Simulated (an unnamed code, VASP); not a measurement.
# Sb in VASP and in the unnamed code

File INCAR:

```
SYSTEM = Sb
PREC     = Accurate       ! precision mode
ENCUT    = 600            ! plane-wave cutoff, eV
EDIFF    = 1E-6           ! SCF threshold, eV
ISMEAR   = -1             ! smearing method
SIGMA    = 0.05           ! smearing width, eV
LREAL    = .FALSE.        ! projectors in reciprocal space
LASPH    = .TRUE.         ! aspherical terms in the spheres
NELM     = 80             ! most SCF steps
ALGO     = Normal         ! electronic algorithm
ISIF     = 3              ! what is computed and relaxed
LWAVE    = .FALSE.        ! write WAVECAR
LCHARG   = .FALSE.        ! write CHGCAR
GGA      = RP             ! functional
IVDW     = 12             ! dispersion correction
IBRION   = 2              ! ionic algorithm
NSW      = 60             ! ionic steps
EDIFFG   = -0.01          ! ionic threshold
```

KPOINTS

```
Automatic mesh
0
G
  9 9 5
  0 0 0
```

The input POSCAR:

```
Sb
1.0
    3.3545324186      0.0000000000      0.0000000000
   -1.6772662093      2.9051102923      0.0000000000
    0.0000000000      0.0000000000      5.4701606500
Sb
2
Direct
    0.6666666667      0.3333333333      0.7500000000
    0.3333333333      0.6666666667      0.2500000000
```

input.yaml

```yaml
crystal:
  lattice:
    - [3.3545324186, 0.0, 0.0]
    - [-1.6772662093, 2.9051102923, 0.0]
    - [0.0, 0.0, 5.47016065]
  atoms:
    - { symbol: Sb, position: [0.6666666667, 0.3333333333, 0.75] }
    - { symbol: Sb, position: [0.3333333333, 0.6666666667, 0.25] }
hamiltonian:
  xc: rpbe
  pseudopotentials: { kind: paw }
  dispersion: d3bj
kpoints:
  mp_grid: { grid: [9, 9, 5] }
scf:
  occupations: { method: fermi_dirac, width: 0.05 }
output:
  forces: true
  stress: true
  eigenvalues: true
relax:
  f_tol: 0.01
  max_steps: 40
  cell: { stress_tol: 0.05 }
```

Alike in both runs: task relaxation of cell and atoms; functional RPBE; dispersion D3(BJ); k mesh 9 × 9 × 5; occupations fermi-dirac, width 0.05 eV; no spin polarisation.

|  | VASP | unnamed code |
| --- | --- | --- |
| version | VASP 6.6.1 | unnamed code |
| potentials or method | VASP PAW PBE potentials, release 64 (Sb) | unnamed-code PAW |
| plane-wave cutoff (eV) | 600 | 420 |
| valence electrons in the cell | 10 | 30 |

```tsv
	VASP	unnamed code	unnamed code less VASP
gap on the k mesh at the Fermi level, each at its own relaxed structure (eV)	none	none	-
relaxed volume (Å³/atom)	19.88	19.89	+0.003
relaxed cell length with the largest relative difference (Å)	4.928	4.929	+0.0004
```

VASP's potentials were made for PBE, not for RPBE. A gap of «none» marks a metal or a gap that the smearing closes. VASP's potentials hold 10 valence electrons a cell and the unnamed code's 30, so a difference there can come from the potentials and not from the codes.

Neither program's run includes spin-orbit coupling. Noted on VASP's run: the volume moved by over 15 %. Noted on the unnamed code's run: the volume moved by over 15 %; the plane-wave basis is chosen anew once the cell has moved, so the energies of steps on either side of that aren't comparable.

How long it took:

- unnamed code: 7.2 s of wall time on 2 threads of an Arm Neoverse V2, started by `dft run input.yaml --threads 2 --pin off --max-ram 5632MiB --backend cpu --events-out ev --progress --plain --runs-dir out`.

Each time is that of a single run on a shared host, so it is rough. The unnamed code's time covers its whole relaxation, of 7 steps. The unnamed code was a development build.
